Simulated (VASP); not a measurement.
# Pb (Fm-3m) in VASP: notebook

Pb is run at these levels: PBE; tasks: single point.

All numbers are computed with VASP 6.6.1; they aren't measurements. Logs are shortened: lines on timing, memory, paths and dates and some standing lists are left out, and cuts for length are marked.

## (1) The cell of the first run

It takes space group Fm-3m (No. 225, cubic). The conventional cell has a = 5.041 Å, b = 5.041 Å, c = 5.041 Å, α = 90.00°, β = 90.00°, γ = 90.00°. Pb (site symmetry m-3m) has 12 Pb at 3.56 Å within 4.7 Å.

## (2) Single point, PBE

File POSCAR:

```
Pb
1.0
    0.0000000000      2.5202648891      2.5202648891
    2.5202648891      0.0000000000      2.5202648891
    2.5202648891      2.5202648891      0.0000000000
Pb
1
Direct
    0.0000000000      0.0000000000      0.0000000000
```

File INCAR.step1:

```
  ALGO = Normal
  EDIFF = 1E-6
  ENCUT = 400
  GGA = PE
  GGA_COMPAT = F
  ISIF = 2
  ISMEAR = 0
  LASPH = T
  LCHARG = T
  LORBIT = 11
  LREAL = F
  LWAVE = F
  NBANDS = 13
  NEDOS = 2001
  NELM = 120
  PREC = Accurate
  SIGMA = 0.05
```

File KPOINTS.step1:

```
k-points
0
Gamma
  14 14 14
```

File INCAR.step2:

```
  ALGO = Normal
  EDIFF = 1E-6
  ENCUT = 400
  GGA = PE
  GGA_COMPAT = F
  ICHARG = 11
  ISIF = 2
  ISMEAR = -5
  LASPH = T
  LCHARG = F
  LORBIT = 11
  LREAL = F
  LWAVE = F
  NEDOS = 1001
  NELM = 120
  PREC = Accurate
  SIGMA = 0.05
```

File KPOINTS.step2:

```
k-points
0
Gamma
  21 21 21
```

Potentials or basis: VASP PAW PBE potentials, release 64 (Pb_d).

Command:

```console
cat potpaw_PBE.64/Pb_d/POTCAR > POTCAR
cp INCAR.step1 INCAR
cp KPOINTS.step1 KPOINTS
mpirun -np 1 vasp_std > vasp.out
cp INCAR.step2 INCAR
cp KPOINTS.step2 KPOINTS
mpirun -np 1 vasp_std > vasp.out
```

OUTCAR:

```text
EDIFF = 1E-6
   ENCUT = 400
   GGA = PE
   ICHARG = 11
   ISIF = 2
   ISMEAR = -5
   LASPH = T
   LORBIT = 11
   LREAL = F
   NELM = 120
   PREC = Accurate

 ion  position               nearest neighbor table
   1  0.000  0.000  0.000-

  LATTYP: Found a face centered cubic cell.
 ALAT       =     5.0405297782

  Lattice vectors:

 A1 = (   0.0000000000,   2.5202648891,   2.5202648891)
 A2 = (   2.5202648891,   0.0000000000,   2.5202648891)
 A3 = (   2.5202648891,   2.5202648891,   0.0000000000)

Analysis of symmetry for initial positions (statically):
=====================================================================
 Subroutine PRICEL returns:
 Original cell was already a primitive cell.

 Routine SETGRP: Setting up the symmetry group for a
 face centered cubic supercell.

 Subroutine GETGRP returns: Found 48 space group operations
 (whereof 48 operations were pure point group operations)
 out of a pool of 48 trial point group operations.

The static configuration has the point symmetry O_h .

Analysis of symmetry for dynamics (positions and initial velocities):
=====================================================================
 Subroutine PRICEL returns:
 Original cell was already a primitive cell.

 Routine SETGRP: Setting up the symmetry group for a
 face centered cubic supercell.

 Subroutine GETGRP returns: Found 48 space group operations
 (whereof 48 operations were pure point group operations)
 out of a pool of 48 trial point group operations.

The dynamic configuration has the point symmetry O_h .

 Subroutine INISYM returns: Found 48 space group operations
 (whereof 48 operations are pure point group operations),
 and found     1 'primitive' translations

----------------------------------------------------------------------------------------

                                     Primitive cell

  volume of cell :      32.0161

  direct lattice vectors                    reciprocal lattice vectors
     0.000000000  2.520264889  2.520264889    -0.198391845  0.198391845  0.198391845
     2.520264889  0.000000000  2.520264889     0.198391845 -0.198391845  0.198391845
     2.520264889  2.520264889  0.000000000     0.198391845  0.198391845 -0.198391845

  length of vectors
     3.564192787  3.564192787  3.564192787     0.343624754  0.343624754  0.343624754

  position of ions in fractional coordinates (direct lattice)
     0.000000000  0.000000000  0.000000000

  ion indices of the primitive-cell ions
   primitive index   ion index
                 1           1

[... 85 lines left out ...]
   NUPDOWN=      -1.0000    fix difference up-down
   EMIN   =  10.00;   EMAX   =-10.00  energy-range for DOS
   EFERMI =   0.00;   METHOD = LEGACY
   ISMEAR =    -5;   SIGMA  =   0.05  broadening in eV -4-tet -1-fermi 0-gaus
   EFERMI_NEDOS =   21; number of points for ismear=-14 and -15
   IALGO  =     38    algorithm
   IMIX   =      4    mixing-type and parameters
     AMIX     =   0.40;   BMIX     =  1.00
     AMIX_MAG =   1.60;   BMIX_MAG =  1.00
  volume/ion in A,a.u.               =      32.02       216.06
  Fermi-wavevector in a.u.,A,eV,Ry     =   1.242590  2.348155 21.007815  1.544031
  Thomas-Fermi vector in A             =   2.376938
   LORBIT       =     11    0 simple, 1 ext, 2 COOP (PROOUT), +10 PAW based schemes
   GGA     = PE    functional components
   LHFCALC =     F    Hartree Fock is set to
   AEXX    =    0.0000 exact exchange contribution
   IVDW    =     0    specifies the selected vdW correction
   LEPSILON=     F    determine dielectric tensor
   LRPA    =     F    only Hartree local field effects (RPA)
 non-spin polarized calculation
 Fermi weights with tetrahedron method with Bloechl corrections
  energy-cutoff  :      400.00
  volume of cell :       32.02
 maximum number of plane-waves:       592

 number of electron      14.0000002 magnetization

 Free energy of the ion-electron system (eV)
  ---------------------------------------------------
  ext. energy  EPLUGINS =         0.00000000
  ---------------------------------------------------
  free energy    TOTEN  =        -3.56439485 eV

  energy without entropy =       -3.56439485  energy(sigma->0) =       -3.56439485

 E-fermi :   6.7240     XC(G=0):  -9.9267

 val. band max:        6.7486687436   @ k =   0.3810   0.2857   0.0476
 cond. band min:       6.6879116336   @ k =  -0.4286   0.3810   0.1905
 fundamental gap:     -0.0607571100
 Fermi energy:         6.7239985093

 k-point     1 :       0.0000    0.0000    0.0000
  band No.  band energies     occupation
      1     -10.3479      2.00000
      2     -10.3479      2.00000
      3     -10.3479      2.00000
      4     -10.2291      2.00000
      5     -10.2291      2.00000
      6      -4.7089      2.00000
      7      13.6839      0.00000
      8      13.6839      0.00000
      9      13.6839      0.00000
     10      16.4122      0.00000
     11      17.3405      0.00000
[... 309 lines left out ...]
 k-point    24 :      -0.3810    0.0476    0.0000
  band No.  band energies     occupation
      1     -10.3594      2.00000
      2     -10.3322      2.00000
      3     -10.3290      2.00000
      4     -10.1415      2.00000
      5     -10.1291      2.00000
      6      -2.0381      2.00000
      7       3.8794      2.00000
      8      11.4895      0.00000
      9      12.2380      0.00000
     10      15.6456      0.00000
     11      16.2318      0.00000

 [... further k-points ...]

------------------------ aborting loop because EDIFF is reached ----------------------------------------

  FORCE on cell =-STRESS in cart. coord.  units (eV):
  Direction    XX          YY          ZZ          XY          YZ          ZX
  --------------------------------------------------------------------------------------
  -------------------------------------------------------------------------------------
  Total       -0.0229977     -0.0229977     -0.0229977     -0.0000000     -0.0000000      0.0000000
  in kB       -1.1508724     -1.1508724     -1.1508724     -0.0000000     -0.0000000      0.0000000
  external PRESSURE =      -1.1508724 kB  Pullay stress =       0.0000000 kB

 VOLUME and BASIS-vectors are now :
 -----------------------------------------------------------------------------
  energy-cutoff  :      400.00
  volume of cell :       32.02
      direct lattice vectors                 reciprocal lattice vectors
     0.000000000  2.520264889  2.520264889    -0.198391845  0.198391845  0.198391845
     2.520264889  0.000000000  2.520264889     0.198391845 -0.198391845  0.198391845
     2.520264889  2.520264889  0.000000000     0.198391845  0.198391845 -0.198391845

 POSITION                                       TOTAL-FORCE (eV/Angst)
 -----------------------------------------------------------------------------------
      0.00000      0.00000      0.00000         0.000000      0.000000      0.000000
 -----------------------------------------------------------------------------------
    total drift:                               -0.000000      0.000000      0.000000

  FREE ENERGIE OF THE ION-ELECTRON SYSTEM (eV)
  ---------------------------------------------------
  free  energy   TOTEN  =        -3.5643948473 eV

  energy  without entropy=       -3.5643948473  energy(sigma->0) =       -3.56439485

 total charge

# of ion       s       p       d       tot
------------------------------------------
    1        1.404   0.721   9.807  11.932
```

OSZICAR.step1:

```text
N       E                     dE             d eps       ncg     rms          rms(c)
DAV:   1     0.977709012144E+02    0.97771E+02   -0.61598E+03  2786   0.102E+03
DAV:   2     0.123442605813E+01   -0.96536E+02   -0.93704E+02  2834   0.281E+02
DAV:   3    -0.346489013264E+01   -0.46993E+01   -0.46868E+01  3385   0.684E+01
DAV:   4    -0.357266466557E+01   -0.10777E+00   -0.10776E+00  3303   0.114E+01
DAV:   5    -0.357766502588E+01   -0.50004E-02   -0.50001E-02  3811   0.219E+00    0.478E-01
DAV:   6    -0.356979217704E+01    0.78728E-02   -0.11900E-02  3549   0.186E+00    0.244E-01
DAV:   7    -0.356809722175E+01    0.16950E-02   -0.53339E-03  3579   0.116E+00    0.888E-02
DAV:   8    -0.356810007178E+01   -0.28500E-05   -0.41523E-04  3459   0.326E-01    0.105E-02
DAV:   9    -0.356809772433E+01    0.23475E-05   -0.11767E-05  3569   0.589E-02    0.475E-03
DAV:  10    -0.356809729702E+01    0.42730E-06   -0.13853E-06  3095   0.127E-02
   1 F= -.35680973E+01 E0= -.35678058E+01  d E =-.583014E-03
```

It took 44 s on 1 thread of Intel Xeon 8481C, shared host; peak memory 0.19 GiB.

Results:

- Valence electrons inside the program's atomic spheres: Pb 11.93

Levels at points of the mesh, in eV from the Fermi level:
```csv
k point,band 5,band 6,band 7,band 8,band 9,band 10
"(0.00, 0.00, 0.00)",-16.95,-11.43,6.96,6.96,6.96,9.69
```

Caveat: spin-orbit coupling is left out, which moves the levels of the heavy elements.

## (3) Single point, PBE

File POSCAR:

```
Pb
1.0
    0.0000000000      2.5202648944      2.5202648944
    2.5202648944      0.0000000000      2.5202648944
    2.5202648944      2.5202648944      0.0000000000
Pb
1
Direct
    0.0000000000      0.0000000000      0.0000000000
```

INCAR.step1 is that of step 2.

KPOINTS.step1 is that of step 2.

INCAR.step2 is that of step 2.

KPOINTS.step2 is that of step 2.

Potentials or basis: VASP PAW PBE potentials, release 64 (Pb_d).

Command:

```console
cat potpaw_PBE.64/Pb_d/POTCAR > POTCAR
cp INCAR.step1 INCAR
cp KPOINTS.step1 KPOINTS
mpirun -np 1 vasp_std > vasp.out
cp INCAR.step2 INCAR
cp KPOINTS.step2 KPOINTS
mpirun -np 1 vasp_std > vasp.out
```

OUTCAR:

```text
EDIFF = 1E-6
   ENCUT = 400
   GGA = PE
   ICHARG = 11
   ISIF = 2
   ISMEAR = -5
   LASPH = T
   LORBIT = 11
   LREAL = F
   NELM = 120
   PREC = Accurate

 ion  position               nearest neighbor table
   1  0.000  0.000  0.000-

  LATTYP: Found a face centered cubic cell.
 ALAT       =     5.0405297888

  Lattice vectors:

 A1 = (   0.0000000000,   2.5202648944,   2.5202648944)
 A2 = (   2.5202648944,   0.0000000000,   2.5202648944)
 A3 = (   2.5202648944,   2.5202648944,   0.0000000000)

Analysis of symmetry for initial positions (statically):
=====================================================================
 Subroutine PRICEL returns:
 Original cell was already a primitive cell.

 Routine SETGRP: Setting up the symmetry group for a
 face centered cubic supercell.

 Subroutine GETGRP returns: Found 48 space group operations
 (whereof 48 operations were pure point group operations)
 out of a pool of 48 trial point group operations.

The static configuration has the point symmetry O_h .

Analysis of symmetry for dynamics (positions and initial velocities):
=====================================================================
 Subroutine PRICEL returns:
 Original cell was already a primitive cell.

 Routine SETGRP: Setting up the symmetry group for a
 face centered cubic supercell.

 Subroutine GETGRP returns: Found 48 space group operations
 (whereof 48 operations were pure point group operations)
 out of a pool of 48 trial point group operations.

The dynamic configuration has the point symmetry O_h .

 Subroutine INISYM returns: Found 48 space group operations
 (whereof 48 operations are pure point group operations),
 and found     1 'primitive' translations

----------------------------------------------------------------------------------------

                                     Primitive cell

  volume of cell :      32.0161

  direct lattice vectors                    reciprocal lattice vectors
     0.000000000  2.520264894  2.520264894    -0.198391844  0.198391844  0.198391844
[... 116 lines left out ...]
   LRPA    =     F    only Hartree local field effects (RPA)
 non-spin polarized calculation
 Fermi weights with tetrahedron method with Bloechl corrections
  energy-cutoff  :      400.00
  volume of cell :       32.02
 maximum number of plane-waves:       592

 number of electron      14.0000002 magnetization

 Free energy of the ion-electron system (eV)
  ---------------------------------------------------
  ext. energy  EPLUGINS =         0.00000000
  ---------------------------------------------------
  free energy    TOTEN  =        -3.56439485 eV

  energy without entropy =       -3.56439485  energy(sigma->0) =       -3.56439485

 E-fermi :   6.7240     XC(G=0):  -9.9267

 val. band max:        6.7486686643   @ k =   0.3810   0.2857   0.0476
 cond. band min:       6.6879115698   @ k =  -0.4286   0.3810   0.1905
 fundamental gap:     -0.0607570945
 Fermi energy:         6.7239984405

 k-point     1 :       0.0000    0.0000    0.0000
  band No.  band energies     occupation
      1     -10.3479      2.00000
      2     -10.3479      2.00000
      3     -10.3479      2.00000
      4     -10.2291      2.00000
      5     -10.2291      2.00000
      6      -4.7089      2.00000
      7      13.6839      0.00000
      8      13.6839      0.00000
      9      13.6839      0.00000
     10      16.4122      0.00000
     11      17.3405      0.00000
[... 309 lines left out ...]
 k-point    24 :      -0.3810    0.0476    0.0000
  band No.  band energies     occupation
      1     -10.3594      2.00000
      2     -10.3322      2.00000
      3     -10.3290      2.00000
      4     -10.1415      2.00000
      5     -10.1291      2.00000
      6      -2.0381      2.00000
      7       3.8794      2.00000
      8      11.4895      0.00000
      9      12.2380      0.00000
     10      15.6456      0.00000
     11      16.2318      0.00000

 [... further k-points ...]

------------------------ aborting loop because EDIFF is reached ----------------------------------------

  FORCE on cell =-STRESS in cart. coord.  units (eV):
  Direction    XX          YY          ZZ          XY          YZ          ZX
  --------------------------------------------------------------------------------------
  -------------------------------------------------------------------------------------
  Total       -0.0229973     -0.0229973     -0.0229973      0.0000000     -0.0000000      0.0000000
  in kB       -1.1508503     -1.1508503     -1.1508503      0.0000000     -0.0000000      0.0000000
  external PRESSURE =      -1.1508503 kB  Pullay stress =       0.0000000 kB

 VOLUME and BASIS-vectors are now :
 -----------------------------------------------------------------------------
  energy-cutoff  :      400.00
  volume of cell :       32.02
      direct lattice vectors                 reciprocal lattice vectors
     0.000000000  2.520264894  2.520264894    -0.198391844  0.198391844  0.198391844
     2.520264894  0.000000000  2.520264894     0.198391844 -0.198391844  0.198391844
     2.520264894  2.520264894  0.000000000     0.198391844  0.198391844 -0.198391844

 POSITION                                       TOTAL-FORCE (eV/Angst)
 -----------------------------------------------------------------------------------
      0.00000      0.00000      0.00000         0.000000      0.000000      0.000000
 -----------------------------------------------------------------------------------
    total drift:                               -0.000000     -0.000000      0.000000

  FREE ENERGIE OF THE ION-ELECTRON SYSTEM (eV)
  ---------------------------------------------------
  free  energy   TOTEN  =        -3.5643948518 eV

  energy  without entropy=       -3.5643948518  energy(sigma->0) =       -3.56439485

 total charge

# of ion       s       p       d       tot
------------------------------------------
    1        1.404   0.721   9.807  11.932
```

It took 33 s on 1 thread of Intel Xeon 8481C, shared host; peak memory 0.19 GiB.

What came out:

* Valence electrons inside the program's atomic spheres: Pb 11.93

Caveat: spin-orbit coupling is left out, which moves the levels of the heavy elements.
